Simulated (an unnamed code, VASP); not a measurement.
## BaO in VASP and in the unnamed code

```
Ba O
1.0
     0.00000    2.83250    2.75000
     2.83250    0.00000    2.75000
     2.83250    2.83250    0.00000
Ba O
1 1
Direct
  0.00000 0.00000 0.00000
  0.50000 0.50000 0.50000
```

Change from the starting cell: equal xx and yy strain of +3 %.

Alike in both runs: task single point; functional PBE; k mesh 8 × 8 × 8; occupations fermi-dirac, width 0.02 eV; no spin polarisation.

|  | VASP | unnamed code |
| --- | --- | --- |
| version | VASP 6.6.1 | unnamed code |
| potentials or method | VASP PAW PBE potentials, release 64 (Ba_sv, O), cutoff 600 eV | all-electron LAPW, scalar-relativistic |

```tsv
	VASP	unnamed code	unnamed code less VASP
gap on the k mesh at the Fermi level (eV)	1.92	1.98	+0.067
pressure (GPa)	0.3	-1.1	-1.41
traceless stress, the component that is largest in VASP (GPa)	1.67	1.26	-0.413
```

The unnamed code ran all-electron here, and VASP with PAW potentials.

Spin-orbit coupling is off throughout.

Time and hardware:

|  | VASP | unnamed code |
| --- | --- | --- |
| wall time | not given | 18 s |
| run on | 1 core | 1 thread |
| processor | Intel Xeon Platinum 8375C (Ice Lake) | AMD EPYC 7R43 (Zen 3) |
| launch command | `mpirun -np 1 vasp_std > vasp.out` | `dft run input.yaml --threads 1 --pin off --max-ram 3072MiB --backend cpu --events-out ev --progress --plain --runs-dir out` |

Each run was timed once on a shared host, so it is rough. A run may also have computed things that aren't shown. The unnamed code was a development build. These times show the scale of the cost.
